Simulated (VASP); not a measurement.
# SrGaSiN (P3m1) in VASP: single point with PBE

Aim: the single point of SrGaSiN with PBE.

Everything below comes from runs of VASP 6.6.1. Logs are shortened: lines on timing, memory, paths and dates and some standing lists are left out, and cuts for length are marked.

## 1. The cell of the first run

Symmetry: P3m1, No. 156, trigonal system. Conventional cell: a = 4.169 Å, b = 4.169 Å, c = 4.980 Å, α = 90.00°, β = 90.00°, γ = 120.00°. Sr (site symmetry 3m) has 3 N at 2.45 Å and 3 Si at 3.20 Å and 3 Ga at 3.39 Å within 3.4 Å. Ga (site symmetry 3m) has 1 N at 1.91 Å and 3 Si at 2.46 Å within 2.5 Å. Within 2.5 Å of N (site symmetry 3m) lie 1 Ga at 1.91 Å and 3 Sr at 2.45 Å. Within 3.6 Å of Si (site symmetry 3m) lie 3 Ga at 2.46 Å and 3 Sr at 3.20 Å and 6 N at 3.40 to 3.53 Å.

## 2. Single point, PBE

Input file INCAR:

```
SYSTEM = SrGaSiN
  ALGO = Normal
  EDIFF = 1E-6
  ENCUT = 600
  GGA = PE
  GGA_COMPAT = .False.
  ISIF = 2
  ISMEAR = -1
  LASPH = .True.
  LCHARG = .False.
  LREAL = .False.
  LWAVE = .False.
  NBANDS = 24
  NELM = 120
  PREC = Accurate
  SIGMA = 0.1
```

Input file KPOINTS:

```
k-points
0
Gamma
  8 8 6
  0 0 0
```

Input file POSCAR:

```
SrGaSiN
1.0
    2.0847025627      3.6108107573      0.0000000000
   -2.0847025627      3.6108107573      0.0000000000
    0.0000000000      0.0000000000      4.9801700000
Sr Ga N Si
1 1 1 1
Direct
    0.0000000000      0.0000000000      0.0116189879
    0.6666666667      0.6666666667      0.5332902954
    0.6666666667      0.6666666667      0.9166574008
    0.3333333333      0.3333333333      0.4353333160
```

Potentials or basis: VASP PAW PBE potentials, release 64 (Sr_sv, Ga_d, N, Si).

Run with:

```console
$ cat potpaw_PBE.64/Sr_sv/POTCAR potpaw_PBE.64/Ga_d/POTCAR potpaw_PBE.64/N/POTCAR potpaw_PBE.64/Si/POTCAR > POTCAR
$ mpirun -np 1 vasp_std > vasp.out
```

OUTCAR:

```text
SYSTEM = SrGaSiN
   EDIFF = 1E-6
   ENCUT = 600
   GGA = PE
   ISIF = 2
   ISMEAR = -1
   LASPH = .True.
   LREAL = .False.
   NELM = 120
   PREC = Accurate

 ion  position               nearest neighbor table
   1  0.000  0.000  0.012-   3 2.45   3 2.45   3 2.45   4 3.20   4 3.20   4 3.20   2 3.39   2 3.39
                             2 3.39   2 3.54   2 3.54   2 3.54   4 3.75   4 3.75   4 3.75
   2  0.667  0.667  0.533-   3 1.91   4 2.46   4 2.46   4 2.46   1 3.39   1 3.39   1 3.39   1 3.54
                             1 3.54   1 3.54
   3  0.667  0.667  0.917-   2 1.91   1 2.45   1 2.45   1 2.45
   4  0.333  0.333  0.435-   2 2.46   2 2.46   2 2.46   1 3.20   1 3.20   1 3.20   1 3.75   1 3.75
                             1 3.75

  LATTYP: Found a hexagonal cell.
 ALAT       =     4.1694051254
 C/A-ratio  =     1.1944557677

  Lattice vectors:

 A1 = (   2.0847025627,  -3.6108107573,   0.0000000000)
 A2 = (   2.0847025627,   3.6108107573,   0.0000000000)
 A3 = (   0.0000000000,   0.0000000000,   4.9801700000)

Analysis of symmetry for initial positions (statically):
=====================================================================
 Subroutine PRICEL returns:
 Original cell was already a primitive cell.

 Routine SETGRP: Setting up the symmetry group for a
 hexagonal supercell.

 Subroutine GETGRP returns: Found  6 space group operations
 (whereof  6 operations were pure point group operations)
 out of a pool of 24 trial point group operations.

The static configuration has the point symmetry C_3v.

Analysis of symmetry for dynamics (positions and initial velocities):
=====================================================================
 Subroutine PRICEL returns:
 Original cell was already a primitive cell.

 Routine SETGRP: Setting up the symmetry group for a
 hexagonal supercell.

 Subroutine GETGRP returns: Found  6 space group operations
 (whereof  6 operations were pure point group operations)
 out of a pool of 24 trial point group operations.

The dynamic configuration has the point symmetry C_3v.

 Subroutine INISYM returns: Found  6 space group operations
 (whereof  6 operations are pure point group operations),
 and found     1 'primitive' translations

----------------------------------------------------------------------------------------

                                     Primitive cell

  volume of cell :      74.9761

  direct lattice vectors                    reciprocal lattice vectors
     2.084702563  3.610810757  0.000000000     0.239842368  0.138473056  0.000000000
    -2.084702563  3.610810757  0.000000000    -0.239842368  0.138473056  0.000000000
     0.000000000  0.000000000  4.980170000     0.000000000  0.000000000  0.200796358

  length of vectors
     4.169405125  4.169405125  4.980170000     0.276946112  0.276946112  0.200796358

  position of ions in fractional coordinates (direct lattice)
     0.000000000  0.000000000  0.011618988
     0.666666667  0.666666667  0.533290295
     0.666666667  0.666666667  0.916657401
     0.333333333  0.333333333  0.435333316

  ion indices of the primitive-cell ions
   primitive index   ion index
                 1           1
                 2           2
                 3           3
                 4           4

----------------------------------------------------------------------------------------

 KPOINTS: k-points

Automatic generation of k-mesh.
 Grid dimensions read from file:
 generate k-points for:    8    8    6

 Generating k-lattice:

  Cartesian coordinates                     Fractional coordinates (reciprocal lattice)
     0.029980296  0.017309132  0.000000000     0.125000000  0.000000000  0.000000000
    -0.029980296  0.017309132  0.000000000     0.000000000  0.125000000  0.000000000
     0.000000000  0.000000000  0.033466060     0.000000000  0.000000000  0.166666667

  Length of vectors
     0.034618264  0.034618264  0.033466060

  Shift w.r.t. Gamma in fractional coordinates (k-lattice)
     0.000000000  0.000000000  0.000000000

 Subroutine IBZKPT returns following result:
 ===========================================

 Found     50 irreducible k-points:

 Following reciprocal coordinates:
            Coordinates               Weight
  0.000000  0.000000  0.000000      1.000000
  0.125000  0.000000  0.000000      6.000000
  0.250000  0.000000  0.000000      6.000000
  0.375000  0.000000  0.000000      6.000000
  0.500000  0.000000  0.000000      3.000000
  0.250000  0.125000  0.000000      6.000000
[... 16 lines left out ...]
  0.375000  0.500000  0.166667     12.000000
  0.500000  0.250000  0.166667     12.000000
 [... further k-points ...]
   k-points           NKPTS =     50   k-points in BZ     NKDIM =     50   number of bands    NBANDS=     24
   number of dos      NEDOS =    301   number of ions     NIONS =      4
   total plane-waves  NPLWV =  51840
   dimension x,y,z NGX =    36 NGY =   36 NGZ =   40
   dimension x,y,z NGXF=    72 NGYF=   72 NGZF=   80
   ions per type =               1   1   1   1
   NGX,Y,Z   is equivalent  to a cutoff of  14.35, 14.35, 13.35 a.u.
   NGXF,Y,Z  is equivalent  to a cutoff of  28.71, 28.71, 26.71 a.u.
 SYSTEM =  SrGaSiN
   PREC   = accura    normal or accurate (medium, high low for compatibility)
   ISTART =      0    job   : 0-new  1-cont  2-samecut
   ICHARG =      2    charge: 1-file 2-atom 10-const
   ISPIN  =      1    spin polarized calculation?
   LNONCOLLINEAR =      F non collinear calculations
   LSORBIT =      F    spin-orbit coupling
   LASPH  =      T    aspherical Exc in radial PAW
   ENCUT  =  600.0 eV  44.10 Ry    6.64 a.u.   8.33  8.33  9.95*2*pi/ulx,y,z
   NELM   =    120;   NELMIN=  2; NELMDL= -5     # of ELM steps
   EDIFF  = 0.1E-05   stopping-criterion for ELM
   LREAL  =      F    real-space projection
   EDIFFG = 0.1E-04   stopping-criterion for IOM
   NSW    =      0    number of steps for IOM
   IBRION =     -1    ionic relax: 0-MD 1-quasi-New 2-CG
   NFREE  =      0    steps in history (QN), initial steepest desc. (CG)
   ISIF   =      2    stress and relaxation
   ISYM   =      2    0-nonsym 1-usesym 2-fastsym
   POTIM  = 0.5000    time-step for ionic-motion
   TEBEG  =    0.0;   TEEND  =   0.0 temperature during run
   PSTRESS=    0.0 pullay stress
   NELECT =      32.0000    total number of electrons
   NUPDOWN=      -1.0000    fix difference up-down
   EMIN   =  10.00;   EMAX   =-10.00  energy-range for DOS
   EFERMI =   0.00;   METHOD = LEGACY
   ISMEAR =    -1;   SIGMA  =   0.10  broadening in eV -4-tet -1-fermi 0-gaus
   EFERMI_NEDOS =   21; number of points for ismear=-14 and -15
   IALGO  =     38    algorithm
   IMIX   =      4    mixing-type and parameters
     AMIX     =   0.40;   BMIX     =  1.00
     AMIX_MAG =   1.60;   BMIX_MAG =  1.00
  volume/ion in A,a.u.               =      18.74       126.49
  Fermi-wavevector in a.u.,A,eV,Ry     =   1.232586  2.329249 20.670893  1.519268
  Thomas-Fermi vector in A             =   2.367350
   LORBIT       =      0    0 simple, 1 ext, 2 COOP (PROOUT), +10 PAW based schemes
   GGA     = PE    functional components
   LHFCALC =     F    Hartree Fock is set to
   AEXX    =    0.0000 exact exchange contribution
   IVDW    =     0    specifies the selected vdW correction
   LEPSILON=     F    determine dielectric tensor
   LRPA    =     F    only Hartree local field effects (RPA)
 non-spin polarized calculation
  energy-cutoff  :      600.00
  volume of cell :       74.98
 maximum number of plane-waves:      2540
 NGX is ok and might be reduce to    36
   NGX = 17   NGY = 17   NGZ = 19

 number of electron      31.9999998 magnetization

 Free energy of the ion-electron system (eV)
  ---------------------------------------------------
  ext. energy  EPLUGINS =         0.00000000
  ---------------------------------------------------
  free energy    TOTEN  =       -18.16565562 eV

  energy without entropy =      -18.11428829  energy(sigma->0) =      -18.13997195

 E-fermi :   4.2907     XC(G=0): -10.0558

 val. band max:        4.2749468888   @ k =   0.2500   0.0000   0.0000
 cond. band min:       4.3044273238   @ k =   0.1250   0.0000   0.1667
 fundamental gap:      0.0294804350
 Fermi energy:         4.2907237497

 k-point     1 :       0.0000    0.0000    0.0000
  band No.  band energies     occupation
      1     -29.4180      2.00000
      2     -11.8283      2.00000
      3     -11.4194      2.00000
      4     -11.4194      2.00000
      5     -10.5089      2.00000
      6     -10.1588      2.00000
[... 16 lines left out ...]
     23       9.8678      0.00000
     24       9.8678      0.00000

 k-point     2 :       0.1250    0.0000    0.0000
  band No.  band energies     occupation
      1     -29.4147      2.00000
      2     -11.8312      2.00000
      3     -11.5596      2.00000
      4     -11.4323      2.00000
      5     -10.4596      2.00000
      6     -10.1610      2.00000
[... 16 lines left out ...]
     23       9.8766      0.00000
     24      10.5523      0.00000

 k-point     3 :       0.2500    0.0000    0.0000
  band No.  band energies     occupation
      1     -29.4068      2.00000
      2     -11.9392      2.00000
      3     -11.7200      2.00000
      4     -11.4632      2.00000
      5     -10.3907      2.00000
      6     -10.1665      2.00000
[... 16 lines left out ...]
     23      10.6411      0.00000
     24      11.8731      0.00000
[... 514 lines left out ...]
 k-point    23 :       0.3750    0.5000    0.1667
  band No.  band energies     occupation
      1     -29.3953      2.00000
      2     -12.1901      2.00000
      3     -11.7240      2.00000
      4     -11.5494      2.00000
      5     -10.3308      2.00000
      6     -10.1742      2.00000
[... 16 lines left out ...]
     23      11.8171      0.00000
     24      12.6580      0.00000

 k-point    24 :       0.5000    0.2500    0.1667
  band No.  band energies     occupation
      1     -29.3953      2.00000
      2     -12.1580      2.00000
      3     -11.7238      2.00000
      4     -11.5949      2.00000
      5     -10.3250      2.00000
      6     -10.1725      2.00000
[... 16 lines left out ...]
     23      11.9776      0.00000
     24      12.8204      0.00000

 [... further k-points ...]

------------------------ aborting loop because EDIFF is reached ----------------------------------------

  FORCE on cell =-STRESS in cart. coord.  units (eV):
  Direction    XX          YY          ZZ          XY          YZ          ZX
  --------------------------------------------------------------------------------------
  -------------------------------------------------------------------------------------
  Total        2.4733021      2.4733021      3.2010007      0.0000000     -0.0000000      0.0000000
  in kB       52.8524046     52.8524046     68.4027180      0.0000000     -0.0000000      0.0000000
  external PRESSURE =      58.0358424 kB  Pullay stress =       0.0000000 kB

 VOLUME and BASIS-vectors are now :
 -----------------------------------------------------------------------------
  energy-cutoff  :      600.00
  volume of cell :       74.98
      direct lattice vectors                 reciprocal lattice vectors
     2.084702563  3.610810757  0.000000000     0.239842368  0.138473056  0.000000000
    -2.084702563  3.610810757  0.000000000    -0.239842368  0.138473056  0.000000000
     0.000000000  0.000000000  4.980170000     0.000000000  0.000000000  0.200796358

 POSITION                                       TOTAL-FORCE (eV/Angst)
 -----------------------------------------------------------------------------------
      0.00000      0.00000      0.05786         0.000000     -0.000000      0.018579
      0.00000      4.81441      2.65588        -0.000000      0.000000     -0.008330
      0.00000      4.81441      4.56511        -0.000000     -0.000000     -0.014208
      0.00000      2.40721      2.16803         0.000000     -0.000000      0.003959
 -----------------------------------------------------------------------------------
    total drift:                               -0.000000     -0.000001      0.000630

  FREE ENERGIE OF THE ION-ELECTRON SYSTEM (eV)
  ---------------------------------------------------
  free  energy   TOTEN  =       -18.1656556157 eV

  energy  without entropy=      -18.1142882850  energy(sigma->0) =      -18.13997195
```

Wall time 88 s (1 thread of Intel Xeon (Emerald Rapids), shared host); peak memory 0.31 GiB.

Results:

```yaml
Free_energy: -18.1657 eV
Pressure: 5.8 GPa
Largest_force: 0.019 eV/Å
Band_gap_on_the_k_mesh: zero (bands 16 and 17 overlap by 1.16 eV)
```

Forces on the atoms (eV/Å):
```
Sr   0.000  0.000  0.019
Ga   0.000  0.000 -0.008
N    0.000  0.000 -0.014
Si   0.000  0.000  0.004
```

Stress tensor (GPa, compression positive):
```
5.29 0.00 0.00
0.00 5.29 0.00
0.00 0.00 6.84
```

Levels at points of the mesh, in eV from the Fermi level:
| k point | band 13 | band 14 | band 15 | band 16 | band 17 | band 18 | band 19 | band 20 |
| --- | --- | --- | --- | --- | --- | --- | --- | --- |
| (0.00, 0.00, 0.00) | -2.30 | -2.30 | 0.68 | 0.68 | 1.06 | 1.27 | 3.53 | 3.53 |
| (0.50, 0.00, 0.00) | -3.22 | -2.21 | -1.19 | -0.29 | -0.22 | 0.85 | 4.66 | 4.97 |
| (0.00, 0.00, 0.50) | -1.84 | -1.84 | -1.23 | -0.22 | -0.22 | 2.06 | 2.59 | 2.59 |
| (0.50, 0.00, 0.50) | -2.64 | -2.34 | -0.88 | -0.40 | 0.61 | 2.02 | 3.65 | 5.45 |

Caveat: the cell stands under pressure.

The gap in the log of VASP goes by the Fermi energy; the results here count the filled bands.